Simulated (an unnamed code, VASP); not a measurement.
Bi4C: VASP beside the unnamed code

```xyz
5
Lattice="4.5974 0.0000 0.0000 0.0000 4.5974 0.0000 0.0000 0.0000 7.6249" Properties=species:S:1:pos:R:3 pbc="T T T"
Bi    2.2987    2.2987    0.0000
Bi    0.0000    0.0000    6.3118
Bi    0.0000    0.0000    1.3130
Bi    0.0000    0.0000    3.8124
C     2.2987    2.2987    3.8124
```

Alike in both runs: task relaxation of cell and atoms; functional PBE; k mesh 4 × 4 × 2; occupations gaussian, width 0.1 eV; no spin polarisation.

|  | VASP | unnamed code |
| --- | --- | --- |
| version | VASP 6.6.1 | unnamed code |
| potentials or method | VASP PAW PBE potentials, release 64 (Bi_d, C) | scalar-relativistic, plane waves, PAW |
| plane-wave cutoff (eV) | 600 | 420 |
| valence electrons in the cell | 64 | 64 |

VASP gave:

* gap on the k mesh at the Fermi level, each at its own relaxed structure (eV): none
* relaxed volume (Å³/atom): 28.88
* relaxed length of the cell vector where the two differ most in proportion (Å): 3.793

Estimate the unnamed code's values.

gap on the k mesh at the Fermi level, each at its own relaxed structure (eV): none; relaxed volume (Å³/atom): 28.99; relaxed length of the cell vector where the two differ most in proportion (Å): 3.805.

A gap of «none» marks a metal or a gap that the smearing closes.

The k mesh is coarse, so the values compare programs but aren't converged. Neither program's run includes spin-orbit coupling.

Cost of the runs:

- unnamed code: 55 s of wall time on 1 thread of an Arm Neoverse V2, started by `dft run input.yaml --threads 1 --pin off --max-ram 2560MiB --backend cpu --events-out ev --progress --plain --runs-dir out`.

Each time is that of a single run on a host shared with other jobs, which can slow it. The unnamed code's time covers its whole relaxation, of 14 steps. The unnamed code was a development build. These times show the scale of the cost.
